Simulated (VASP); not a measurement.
# PbS (Fm-3m) in VASP: a series of runs

PbS is run at these levels: PBE; tasks: relaxation of cell and atoms.

Program: VASP 6.6.1. These are calculated values, not measurements. Logs are shortened: lines on timing, memory, paths and dates and some standing lists are left out, and cuts for length are marked.

## Step 1: The cell of the first run

Symmetry: Fm-3m, No. 225, cubic system. The conventional cell has a = 5.932 Å, b = 5.932 Å, c = 5.932 Å, α = 90.00°, β = 90.00°, γ = 90.00°. Pb (site symmetry m-3m) has 6 S at 2.97 Å within 3.9 Å. Within 3.9 Å of S (site symmetry m-3m) lie 6 Pb at 2.97 Å.

## Step 2: Relaxation of cell and atoms, PBE, target pressure 2 GPa, at which the enthalpy is minimised

The input, INCAR:

```
  ALGO = Normal
  EDIFF = 1E-7
  EDIFFG = -0.02
  ENCUT = 500
  GGA = PE
  GGA_COMPAT = F
  IBRION = 2
  ISIF = 3
  ISMEAR = -1
  LASPH = T
  LCHARG = F
  LREAL = F
  LWAVE = F
  NELM = 120
  NELMIN = 4
  NSW = 80
  PREC = Accurate
  PSTRESS = 20.0
  SIGMA = 0.01
```

The input, KPOINTS:

```
k-points
0
Gamma
  6 6 6
```

The input, POSCAR:

```
PbS
1.0
    4.1942040000      0.0000000000      0.0000000000
    2.0971020000      3.6322872127      0.0000000000
    2.0971020000      1.2107624042      3.4245532257
Pb S
1 1
Direct
    0.0000000000      0.0000000000      0.0000000000
    0.5000000000      0.5000000000      0.5000000000
```

Potentials or basis: VASP PAW PBE potentials, release 64 (Pb_d, S).

The run is started by

```
$ cat potpaw_PBE.64/Pb_d/POTCAR potpaw_PBE.64/S/POTCAR > POTCAR
$ mpirun -np 1 vasp_std > vasp.out
```

OUTCAR:

```text
EDIFF = 1E-7
   EDIFFG = -0.02
   ENCUT = 500
   GGA = PE
   IBRION = 2
   ISIF = 3
   ISMEAR = -1
   LASPH = T
   LREAL = F
   NELM = 120
   NELMIN = 4
   NSW = 80
   PREC = Accurate
   PSTRESS = 20.0

 ion  position               nearest neighbor table
   1  0.000  0.000  0.000-   2 2.97   2 2.97   2 2.97   2 2.97   2 2.97   2 2.97
   2  0.500  0.500  0.500-   1 2.97   1 2.97   1 2.97   1 2.97   1 2.97   1 2.97

  LATTYP: Found a face centered cubic cell.
 ALAT       =     5.9315001802

  Lattice vectors:

 A1 = (   4.1942040000,   0.0000000000,   0.0000000000)
 A2 = (   2.0971020000,   3.6322872127,   0.0000000000)
 A3 = (   2.0971020000,   1.2107624042,   3.4245532257)

Analysis of symmetry for initial positions (statically):
=====================================================================
 Subroutine PRICEL returns:
 Original cell was already a primitive cell.

 Routine SETGRP: Setting up the symmetry group for a
 face centered cubic supercell.

 Subroutine GETGRP returns: Found 48 space group operations
 (whereof 48 operations were pure point group operations)
 out of a pool of 48 trial point group operations.

The static configuration has the point symmetry O_h .

Analysis of symmetry for dynamics (positions and initial velocities):
=====================================================================
 Subroutine PRICEL returns:
 Original cell was already a primitive cell.

 Routine SETGRP: Setting up the symmetry group for a
 face centered cubic supercell.

 Subroutine GETGRP returns: Found 48 space group operations
 (whereof 48 operations were pure point group operations)
 out of a pool of 48 trial point group operations.

The dynamic configuration has the point symmetry O_h .

 Subroutine INISYM returns: Found 48 space group operations
 (whereof 48 operations are pure point group operations),
 and found     1 'primitive' translations

----------------------------------------------------------------------------------------

                                     Primitive cell

  volume of cell :      52.1715

  direct lattice vectors                    reciprocal lattice vectors
     4.194204000  0.000000000  0.000000000     0.238424264 -0.137654313 -0.097336298
     2.097102000  3.632287213  0.000000000     0.000000000  0.275308626 -0.097336298
     2.097102000  1.210762404  3.424553226     0.000000000  0.000000000  0.292008894

  length of vectors
     4.194204000  4.194204000  4.194204000     0.292008894  0.292008894  0.292008894

  position of ions in fractional coordinates (direct lattice)
     0.000000000  0.000000000  0.000000000
     0.500000000  0.500000000  0.500000000

  ion indices of the primitive-cell ions
   primitive index   ion index
                 1           1
                 2           2

----------------------------------------------------------------------------------------

 KPOINTS: k-points

Automatic generation of k-mesh.
 Grid dimensions read from file:
 generate k-points for:    6    6    6

 Generating k-lattice:

  Cartesian coordinates                     Fractional coordinates (reciprocal lattice)
     0.039737377 -0.022942385 -0.016222716     0.166666667  0.000000000  0.000000000
     0.000000000  0.045884771 -0.016222716     0.000000000  0.166666667  0.000000000
     0.000000000  0.000000000  0.048668149     0.000000000  0.000000000  0.166666667

  Length of vectors
     0.048668149  0.048668149  0.048668149

  Shift w.r.t. Gamma in fractional coordinates (k-lattice)
     0.000000000  0.000000000  0.000000000

 Subroutine IBZKPT returns following result:
[... 54 lines left out ...]
   EFERMI =   0.00;   METHOD = LEGACY
   ISMEAR =    -1;   SIGMA  =   0.01  broadening in eV -4-tet -1-fermi 0-gaus
   EFERMI_NEDOS =   21; number of points for ismear=-14 and -15
   IALGO  =     38    algorithm
   IMIX   =      4    mixing-type and parameters
     AMIX     =   0.40;   BMIX     =  1.00
     AMIX_MAG =   1.60;   BMIX_MAG =  1.00
  volume/ion in A,a.u.               =      26.09       176.04
  Fermi-wavevector in a.u.,A,eV,Ry     =   1.189251  2.247359 19.242971  1.414319
  Thomas-Fermi vector in A             =   2.325363
   LORBIT       =      0    0 simple, 1 ext, 2 COOP (PROOUT), +10 PAW based schemes
   GGA     = PE    functional components
   LHFCALC =     F    Hartree Fock is set to
   AEXX    =    0.0000 exact exchange contribution
   IVDW    =     0    specifies the selected vdW correction
   LEPSILON=     F    determine dielectric tensor
   LRPA    =     F    only Hartree local field effects (RPA)
 conjugate gradient relaxation of ions
 non-spin polarized calculation
  energy-cutoff  :      500.00
  volume of cell :       52.17
 maximum number of plane-waves:      1363
 NGX is ok and might be reduce to    32

--------------------------------------- Ionic step        1  -------------------------------------------

 number of electron      19.9999998 magnetization

 Free energy of the ion-electron system (eV)
  ---------------------------------------------------
  ext. energy  EPLUGINS =         0.00000000
  ---------------------------------------------------
  free energy    TOTEN  =        -8.75750055 eV

  energy without entropy =       -8.75750055  energy(sigma->0) =       -8.75750055

------------------------ aborting loop because EDIFF is reached ----------------------------------------

  FORCE on cell =-STRESS in cart. coord.  units (eV):
  Direction    XX          YY          ZZ          XY          YZ          ZX
  --------------------------------------------------------------------------------------
  -------------------------------------------------------------------------------------
  Total        0.6974284      0.6974284      0.6974284      0.0000000     -0.0000000      0.0000000
  in kB       21.4178833     21.4178833     21.4178833      0.0000000     -0.0000000      0.0000000
  external PRESSURE =       1.4178833 kB  Pullay stress =      20.0000000 kB

 VOLUME and BASIS-vectors are now :
 -----------------------------------------------------------------------------
  energy-cutoff  :      500.00
  volume of cell :       52.17
      direct lattice vectors                 reciprocal lattice vectors
     4.194204000  0.000000000  0.000000000     0.238424264 -0.137654313 -0.097336298
     2.097102000  3.632287213  0.000000000     0.000000000  0.275308626 -0.097336298
     2.097102000  1.210762404  3.424553226     0.000000000  0.000000000  0.292008894

 POSITION                                       TOTAL-FORCE (eV/Angst)
 -----------------------------------------------------------------------------------
      0.00000      0.00000      0.00000        -0.000000      0.000000      0.000000
      4.19420      2.42152      1.71228         0.000000     -0.000000      0.000000
 -----------------------------------------------------------------------------------
    total drift:                               -0.000000      0.000000      0.000000

  FREE ENERGIE OF THE ION-ELECTRON SYSTEM (eV)
  ---------------------------------------------------
  free  energy   TOTEN  =        -8.7575005458 eV

  energy  without entropy=       -8.7575005456  energy(sigma->0) =       -8.75750055

  enthalpy is  TOTEN    =        -8.1062425539 eV   P V=        0.6512579918

--------------------------------------- Ionic step        2  -------------------------------------------

 number of electron      19.9999999 magnetization

 Free energy of the ion-electron system (eV)
  ---------------------------------------------------
  ext. energy  EPLUGINS =         0.00000000
  ---------------------------------------------------
  free energy    TOTEN  =        -8.75971641 eV

  energy without entropy =       -8.75971641  energy(sigma->0) =       -8.75971641

 E-fermi :   5.9620     XC(G=0):  -9.6674

 val. band max:        5.7733055465   @ k =   0.5000   0.0000  -0.0000
 cond. band min:       6.1508972611   @ k =   0.5000   0.0000  -0.0000
 fundamental gap:      0.3775917146
 Fermi energy:         5.9619963062

 k-point     1 :       0.0000    0.0000    0.0000
  band No.  band energies     occupation
      1     -11.0395      2.00000
      2     -11.0395      2.00000
      3     -11.0395      2.00000
      4     -11.0230      2.00000
      5     -11.0230      2.00000
      6      -7.7910      2.00000
      7      -0.2646      2.00000
      8       3.6195      2.00000
      9       3.6195      2.00000
     10       3.6195      2.00000
     11      10.9816      0.00000
     12      10.9816      0.00000
     13      10.9816      0.00000
     14      12.5167      0.00000
[... 241 lines left out ...]
      1     -11.1439      2.00000
      2     -11.0441      2.00000
      3     -11.0139      2.00000
      4     -11.0015      2.00000
      5     -10.9792      2.00000
      6      -6.1040      2.00000
      7      -2.0017      2.00000
      8       0.9735      2.00000
      9       1.8295      2.00000
     10       3.9831      2.00000
     11       8.9407      0.00000
     12      10.0415      0.00000
     13      10.8725      0.00000
     14      12.6475      0.00000

------------------------ aborting loop because EDIFF is reached ----------------------------------------

  FORCE on cell =-STRESS in cart. coord.  units (eV):
  Direction    XX          YY          ZZ          XY          YZ          ZX
  --------------------------------------------------------------------------------------
  -------------------------------------------------------------------------------------
  Total        0.6312172      0.6312172      0.6312172     -0.0000000     -0.0000000     -0.0000000
  in kB       19.3199315     19.3199315     19.3199315     -0.0000000     -0.0000000     -0.0000000
  external PRESSURE =      -0.6800685 kB  Pullay stress =      20.0000000 kB

 VOLUME and BASIS-vectors are now :
 -----------------------------------------------------------------------------
  energy-cutoff  :      500.00
  volume of cell :       52.35
      direct lattice vectors                 reciprocal lattice vectors
     4.198875048  0.000000000  0.000000000     0.238159028 -0.137501179 -0.097228016
     2.099437524  3.636332459 -0.000000000     0.000000000  0.275002358 -0.097228016
     2.099437524  1.212110819  3.428367120    -0.000000000  0.000000000  0.291684048

 POSITION                                       TOTAL-FORCE (eV/Angst)
 -----------------------------------------------------------------------------------
      4.19888      0.00000      0.00000         0.000000      0.000000      0.000000
      4.19888      2.42422      1.71418        -0.000000      0.000000     -0.000000
 -----------------------------------------------------------------------------------
    total drift:                               -0.000000     -0.000000     -0.000000

  FREE ENERGIE OF THE ION-ELECTRON SYSTEM (eV)
  ---------------------------------------------------
  free  energy   TOTEN  =        -8.7597164105 eV

  energy  without entropy=       -8.7597164104  energy(sigma->0) =       -8.75971641

  enthalpy is  TOTEN    =        -8.1062800938 eV   P V=        0.6534363167

 reached required accuracy - stopping structural energy minimisation
```

Run time: 18 s. Hardware: 1 thread of Intel Xeon 8259CL, shared host; peak memory 0.18 GiB.

Results:

```
Free energy                                                : -8.7597 eV
Relaxed volume                                             : 26.17 Å³/atom
Relaxed cell                                               : a = 4.199 Å, b = 4.199 Å, c = 4.199 Å, α = 60.00°, β = 60.00°, γ = 60.00°
Space group after relaxing (to 0.1 Å)                      : Fm-3m (No. 225)
Energy change on relaxing (the run minimises the enthalpy) : -1.1 meV/atom
Ionic steps                                                : 2
Pressure after relaxing                                    : 1.9 GPa
Band gap on the k mesh                                     : 0.38 eV
```

Step by step:
```
step  energy change (eV)  largest force (eV/Å)  pressure (GPa)  volume (Å³)
   1              0.0000                0.0000            2.14        52.17
   2             -0.0022                0.0000            1.93        52.35
```

Final structure:
```xyz
2
Lattice="4.1989 0.0000 0.0000 2.0994 3.6363 0.0000 2.0994 1.2121 3.4284" Properties=species:S:1:pos:R:3 pbc="T T T"
Pb    4.1989    0.0000    0.0000
S     4.1989    2.4242    1.7142
```

Caveat: the cell is relaxed towards a set pressure, so the run minimises the enthalpy, not the energy; spin-orbit coupling is left out, which moves the levels of the heavy elements.

[end of part 1 of 2]
